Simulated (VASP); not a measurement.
# CuI (R-3m) in VASP: notebook

The runs below take CuI through single point, with PBEsol.

Program: VASP 6.6.1. These are calculated values, not measurements. Logs are shortened: lines on timing, memory, paths and dates and some standing lists are left out, and cuts for length are marked.

### Step 1. The cell of the first run

The structure is trigonal, space group R-3m (No. 166). The conventional cell has a = 4.155 Å, b = 4.155 Å, c = 20.480 Å, α = 90.00°, β = 90.00°, γ = 120.00°. Within 3.3 Å of Cu (site symmetry 3m) lie 4 I at 2.52 to 2.65 Å and 3 Cu at 2.85 Å. I (site symmetry -3m) has 2 Cu at 2.65 Å within 3.5 Å. I (site symmetry -3m) has 6 Cu at 2.52 Å within 3.3 Å.

### Step 2. Single point, PBEsol

Contents of INCAR:

```
PREC     = Accurate       # precision mode
ENCUT    = 600            # plane-wave cutoff, eV
EDIFF    = 1E-6           # SCF threshold, eV
ISMEAR   = -1             # smearing method
SIGMA    = 0.02           # smearing width, eV
LREAL    = F              # projectors in reciprocal space
LASPH    = T              # aspherical terms in the spheres
NELM     = 120            # most SCF steps
ALGO     = Normal         # electronic algorithm
ISIF     = 2              # what is computed and relaxed
LWAVE    = F              # write WAVECAR
LCHARG   = T              # write CHGCAR
GGA      = PS             # functional
LELF     = T              # ELF
LVHAR    = T            
NBANDS   = 26             # bands
GGA_COMPAT= F
```

Contents of KPOINTS:

```
regular mesh
0
Gamma
  2 2 2
```

Contents of POSCAR:

```
CuI
1.0
    2.0775000000      1.1994450000      6.8266670000
   -2.0775000000      1.1994450000      6.8266670000
    0.0000000000     -2.3988900000      6.8266670000
Cu I
2 2
Direct
    0.1293000000      0.1293000000      0.1293000000
    0.8707000000      0.8707000000      0.8707000000
    0.0000000000      0.0000000000      0.0000000000
    0.5000000000      0.5000000000      0.5000000000
```

Potentials or basis: VASP PAW PBE potentials, release 64 (Cu, I).

The run is started by

```sh
cat potpaw_PBE.64/Cu/POTCAR potpaw_PBE.64/I/POTCAR > POTCAR
mpirun -np 1 vasp_std > vasp.out
```

OUTCAR:

```text
PREC = Accurate
   ENCUT = 600
   EDIFF = 1E-6
   ISMEAR = -1
   LREAL = F
   LASPH = T
   NELM = 120
   ISIF = 2
   GGA = PS

 ion  position               nearest neighbor table
   1  0.129  0.129  0.129-   4 2.52   4 2.52   4 2.52   3 2.65
   2  0.871  0.871  0.871-   4 2.52   4 2.52   4 2.52   3 2.65
   3  0.000  0.000  0.000-   1 2.65   2 2.65
   4  0.500  0.500  0.500-   1 2.52   2 2.52   1 2.52   1 2.52   2 2.52   2 2.52

  LATTYP: Found a trigonal (rhomboedric) cell.
 ALAT       =     7.2358867381
 COS(alpha) =     0.8351349723

  Lattice vectors:

 A1 = (   2.0775000000,   1.1994450000,   6.8266670000)
 A2 = (  -2.0775000000,   1.1994450000,   6.8266670000)
 A3 = (   0.0000000000,  -2.3988900000,   6.8266670000)

Analysis of symmetry for initial positions (statically):
=====================================================================
 Subroutine PRICEL returns:
 Original cell was already a primitive cell.

 Routine SETGRP: Setting up the symmetry group for a
 trigonal (rhombohedral) supercell.

 Subroutine GETGRP returns: Found 12 space group operations
 (whereof 12 operations were pure point group operations)
 out of a pool of 12 trial point group operations.

The static configuration has the point symmetry D_3d.

Analysis of symmetry for dynamics (positions and initial velocities):
=====================================================================
 Subroutine PRICEL returns:
 Original cell was already a primitive cell.

 Routine SETGRP: Setting up the symmetry group for a
 trigonal (rhombohedral) supercell.

 Subroutine GETGRP returns: Found 12 space group operations
 (whereof 12 operations were pure point group operations)
 out of a pool of 12 trial point group operations.

The dynamic configuration has the point symmetry D_3d.

 Subroutine INISYM returns: Found 12 space group operations
 (whereof 12 operations are pure point group operations),
 and found     1 'primitive' translations

----------------------------------------------------------------------------------------

                                     Primitive cell

  volume of cell :     102.0661

  direct lattice vectors                    reciprocal lattice vectors
     2.077500000  1.199445000  6.826667000     0.240673887  0.138953155  0.048828123
    -2.077500000  1.199445000  6.826667000    -0.240673887  0.138953155  0.048828123
     0.000000000 -2.398890000  6.826667000     0.000000000 -0.277906309  0.048828123

  length of vectors
     7.235886738  7.235886738  7.235886646     0.282163223  0.282163223  0.282163255

  position of ions in fractional coordinates (direct lattice)
     0.129300000  0.129300000  0.129300000
     0.870700000  0.870700000  0.870700000
     0.000000000  0.000000000  0.000000000
     0.500000000  0.500000000  0.500000000

  ion indices of the primitive-cell ions
   primitive index   ion index
                 1           1
                 2           2
                 3           3
                 4           4

----------------------------------------------------------------------------------------

 KPOINTS: regular mesh

Automatic generation of k-mesh.
 Grid dimensions read from file:
 generate k-points for:    2    2    2

 Generating k-lattice:

  Cartesian coordinates                     Fractional coordinates (reciprocal lattice)
     0.120336943  0.069476577  0.024414061     0.500000000 -0.000000000  0.000000000
    -0.120336943  0.069476577  0.024414061    -0.000000000  0.500000000  0.000000000
     0.000000000 -0.138953155  0.024414061     0.000000000  0.000000000  0.500000000

  Length of vectors
     0.141081612  0.141081612  0.141081627

  Shift w.r.t. Gamma in fractional coordinates (k-lattice)
     0.000000000  0.000000000  0.000000000

 Subroutine IBZKPT returns following result:
 ===========================================

 Found      4 irreducible k-points:

 Following reciprocal coordinates:
            Coordinates               Weight
  0.000000  0.000000  0.000000      1.000000
  0.500000  0.000000  0.000000      3.000000
  0.500000  0.500000  0.000000      3.000000
  0.500000  0.500000  0.500000      1.000000
   k-points           NKPTS =      4   k-points in BZ     NKDIM =      4   number of bands    NBANDS=     26
   number of dos      NEDOS =    301   number of ions     NIONS =      4
   total plane-waves  NPLWV = 216000
   dimension x,y,z NGX =    60 NGY =   60 NGZ =   60
   dimension x,y,z NGXF=   120 NGYF=  120 NGZF=  120
   ions per type =               2   2
   NGX,Y,Z   is equivalent  to a cutoff of  13.79, 13.79, 13.79 a.u.
   NGXF,Y,Z  is equivalent  to a cutoff of  27.57, 27.57, 27.57 a.u.
 SYSTEM =  unknown system
   PREC   = accura    normal or accurate (medium, high low for compatibility)
   ISTART =      0    job   : 0-new  1-cont  2-samecut
   ICHARG =      2    charge: 1-file 2-atom 10-const
   ISPIN  =      1    spin polarized calculation?
   LNONCOLLINEAR =      F non collinear calculations
   LSORBIT =      F    spin-orbit coupling
   LASPH  =      T    aspherical Exc in radial PAW
   ENCUT  =  600.0 eV  44.10 Ry    6.64 a.u.  14.45 14.45 14.45*2*pi/ulx,y,z
   NELM   =    120;   NELMIN=  2; NELMDL= -5     # of ELM steps
   EDIFF  = 0.1E-05   stopping-criterion for ELM
   LREAL  =      F    real-space projection
   EDIFFG = 0.1E-04   stopping-criterion for IOM
   NSW    =      0    number of steps for IOM
   IBRION =     -1    ionic relax: 0-MD 1-quasi-New 2-CG
   NFREE  =      0    steps in history (QN), initial steepest desc. (CG)
   ISIF   =      2    stress and relaxation
   ISYM   =      2    0-nonsym 1-usesym 2-fastsym
   POTIM  = 0.5000    time-step for ionic-motion
   TEBEG  =    0.0;   TEEND  =   0.0 temperature during run
   PSTRESS=    0.0 pullay stress
   NELECT =      36.0000    total number of electrons
   NUPDOWN=      -1.0000    fix difference up-down
   EMIN   =  10.00;   EMAX   =-10.00  energy-range for DOS
   EFERMI =   0.00;   METHOD = LEGACY
   ISMEAR =    -1;   SIGMA  =   0.02  broadening in eV -4-tet -1-fermi 0-gaus
   EFERMI_NEDOS =   21; number of points for ismear=-14 and -15
   IALGO  =     38    algorithm
   IMIX   =      4    mixing-type and parameters
     AMIX     =   0.40;   BMIX     =  1.00
     AMIX_MAG =   1.60;   BMIX_MAG =  1.00
  volume/ion in A,a.u.               =      25.52       172.19
  Fermi-wavevector in a.u.,A,eV,Ry     =   1.156685  2.185818 18.203519  1.337921
  Thomas-Fermi vector in A             =   2.293303
   LORBIT       =      0    0 simple, 1 ext, 2 COOP (PROOUT), +10 PAW based schemes
   GGA     = PS    functional components
   LHFCALC =     F    Hartree Fock is set to
   AEXX    =    0.0000 exact exchange contribution
   IVDW    =     0    specifies the selected vdW correction
   LEPSILON=     F    determine dielectric tensor
   LRPA    =     F    only Hartree local field effects (RPA)
 non-spin polarized calculation
  energy-cutoff  :      600.00
  volume of cell :      102.07
 maximum number of plane-waves:      3418
 NGX is ok and might be reduce to    60

 number of electron      36.0000007 magnetization

 Free energy of the ion-electron system (eV)
  ---------------------------------------------------
  ext. energy  EPLUGINS =         0.00000000
  ---------------------------------------------------
  free energy    TOTEN  =       -10.13116986 eV

  energy without entropy =      -10.12413994  energy(sigma->0) =      -10.12765490

 E-fermi :   4.9570     XC(G=0):  -9.4896

 val. band max:        4.9568761346   @ k =   0.0000   0.0000   0.0000
 cond. band min:       5.4482055300   @ k =   0.5000   0.5000   0.5000
 fundamental gap:      0.4913293954
 Fermi energy:         4.9569909013

 k-point     1 :       0.0000    0.0000    0.0000
  band No.  band energies     occupation
      1     -10.3029      2.00000
      2      -7.3047      2.00000
      3      -1.0066      2.00000
      4      -0.8737      2.00000
      5      -0.8737      2.00000
      6       0.8478      2.00000
[... 18 lines left out ...]
     25      12.4912      0.00000
     26      12.7109      0.00000

 k-point     2 :       0.5000    0.0000    0.0000
  band No.  band energies     occupation
      1      -9.6295      2.00000
      2      -7.0106      2.00000
      3      -2.7860      2.00000
      4      -0.7769      2.00000
      5       0.3523      2.00000
      6       0.7418      2.00000
[... 18 lines left out ...]
     25      12.7396      0.00000
     26      13.1244      0.00000

 k-point     3 :       0.5000    0.5000    0.0000
  band No.  band energies     occupation
      1      -9.6313      2.00000
      2      -6.9832      2.00000
      3      -2.9394      2.00000
      4      -0.7788      2.00000
      5       0.0984      2.00000
      6       0.9992      2.00000
[... 18 lines left out ...]
     25      13.0171      0.00000
     26      14.5445      0.00000

 k-point     4 :       0.5000    0.5000    0.5000
  band No.  band energies     occupation
      1     -10.2831      2.00000
      2      -7.3825      2.00000
      3      -0.8742      2.00000
      4      -0.8742      2.00000
      5      -0.4770      2.00000
      6       0.5296      2.00000
[... 18 lines left out ...]
     25      11.8021      0.00000
     26      13.2059      0.00000

------------------------ aborting loop because EDIFF is reached ----------------------------------------

  FORCE on cell =-STRESS in cart. coord.  units (eV):
  Direction    XX          YY          ZZ          XY          YZ          ZX
  --------------------------------------------------------------------------------------
  -------------------------------------------------------------------------------------
  Total        8.1782869      8.1782844     -1.5853386      0.0000000      0.0000000      0.0000000
  in kB      128.3782893    128.3782499    -24.8857803      0.0000000      0.0000000      0.0000000
  external PRESSURE =      77.2902530 kB  Pullay stress =       0.0000000 kB

 VOLUME and BASIS-vectors are now :
 -----------------------------------------------------------------------------
  energy-cutoff  :      600.00
  volume of cell :      102.07
      direct lattice vectors                 reciprocal lattice vectors
     2.077500000  1.199445000  6.826667000     0.240673887  0.138953155  0.048828123
    -2.077500000  1.199445000  6.826667000    -0.240673887  0.138953155  0.048828123
     0.000000000 -2.398890000  6.826667000     0.000000000 -0.277906309  0.048828123

 POSITION                                       TOTAL-FORCE (eV/Angst)
 -----------------------------------------------------------------------------------
      0.00000      0.00000      2.64806         0.000000      0.000000     -0.952578
      0.00000      0.00000     17.83194         0.000000      0.000000      0.952578
      0.00000      0.00000      0.00000         0.000000      0.000000      0.000000
      0.00000      0.00000     10.24000         0.000000     -0.000000      0.000000
 -----------------------------------------------------------------------------------
    total drift:                                0.000000      0.000000      0.000000

  FREE ENERGIE OF THE ION-ELECTRON SYSTEM (eV)
  ---------------------------------------------------
  free  energy   TOTEN  =       -10.1311698573 eV

  energy  without entropy=      -10.1241399416  energy(sigma->0) =      -10.12765490
```

It took 79 s on 1 thread of AMD EPYC 7R43 (Zen 3), shared host; peak memory 0.41 GiB.

What came out:

* Free energy: -10.1312 eV
* Pressure: 7.7 GPa
* Largest force: 0.953 eV/Å
* Band gap on the k mesh: zero (filled and empty bands touch)

Forces on the atoms (eV/Å):
```
Cu   0.000  0.000 -0.953
Cu   0.000  0.000  0.953
I    0.000  0.000  0.000
I    0.000  0.000  0.000
```

Stress tensor (GPa, compression positive):
```
12.84  0.00  0.00
 0.00 12.84  0.00
 0.00  0.00 -2.49
```

Caveat: the k points lie up to 0.89 Å⁻¹ apart, too coarse for converged energies, forces and pressures; semilocal functionals underestimate gaps, and a narrow one can read as zero; the PAW data sets were made with another functional, which shifts forces and pressure a little; spin-orbit coupling is left out, which moves the levels of the heavy elements.

(Part 1 of 2 ends here.)

The gap in the log of VASP goes by the Fermi energy; the results here count the filled bands.